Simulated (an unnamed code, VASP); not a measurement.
Zn3F: VASP beside the unnamed code

File INCAR:

```
SYSTEM = Zn3F
PREC = Accurate
ENCUT = 600
EDIFF = 1E-6
ISMEAR = 0
SIGMA = 0.1
LREAL = .False.
LASPH = .True.
NELM = 100
ALGO = Normal
ISIF = 3
LWAVE = .False.
LCHARG = .False.
GGA = PE
IBRION = 2
NSW = 90
EDIFFG = -0.04
```

File KPOINTS:

```
Automatic mesh
0
Gamma
  4 4 6
  0 0 0
```

POSCAR

```
Zn3F
1.0
    4.0790085100      0.0000000000      0.0000000000
    0.0000000000      4.0790085100      0.0000000000
    0.0000000000      0.0000000000      3.6630135400
Zn F
3 1
Direct
    0.0000000000      0.0000000000      0.5000000000
    0.0000000000      0.5000000000      0.5000000000
    0.5000000000      0.0000000000      0.5000000000
    0.5000000000      0.5000000000      0.0000000000
```

Input for the unnamed code:

```yaml
crystal:
  lattice:
    - [4.07900851, 0.0, 0.0]
    - [0.0, 4.07900851, 0.0]
    - [0.0, 0.0, 3.66301354]
  atoms:
    - { symbol: Zn, position: [0.0, 0.0, 0.5] }
    - { symbol: Zn, position: [0.0, 0.5, 0.5] }
    - { symbol: Zn, position: [0.5, 0.0, 0.5] }
    - { symbol: F, position: [0.5, 0.5, 0.0] }
basis:
  ecutwfc: 420
kpoints:
  mp_grid: { grid: [4, 4, 6] }
hamiltonian:
  xc: pbe
scf:
  occupations: { method: gaussian, width: 0.1 }
  lower_state_search: "off"
output:
  forces: true
  stress: true
  eigenvalues: true
relax:
  adjacent_minimum: "off"
  f_tol: 0.04
  max_steps: 70
  cell: { stress_tol: 0.4 }
```

Alike in both runs: task relaxation of cell and atoms; functional PBE; k mesh 4 × 4 × 6; occupations gaussian, width 0.1 eV; no spin polarisation.

```csv
,VASP,unnamed code
version,VASP 6.6.1,unnamed code
potentials or method,"VASP PAW PBE potentials, release 64 (Zn, F)","scalar-relativistic, plane waves, PAW"
plane-wave cutoff (eV),600,420
valence electrons in the cell,43,43
```

|  | VASP | unnamed code | unnamed code less VASP |
| --- | --- | --- | --- |
| gap on the k mesh at the Fermi level, each at its own relaxed structure (eV) | none | none | - |
| relaxed volume (Å³/atom) | 15.70 | 15.88 | +0.181 |
| relaxed length of the cell vector where the two differ most in proportion (Å) | 4.841 | 4.868 | +0.0265 |

A gap of «none» marks a metal or a gap that the smearing closes.

The k mesh is coarse, so the values compare programs but aren't converged.

How long it took:

- unnamed code: 50 s of wall time on 1 thread of an Arm Neoverse V1, started by `dft run input.yaml --threads 1 --pin off --max-ram 2560MiB --backend cpu --events-out ev --progress --plain --runs-dir out`.

Each run was timed once on a host shared with other jobs, which can slow it. The unnamed code's time covers its whole relaxation, of 14 steps. The unnamed code was a development build.
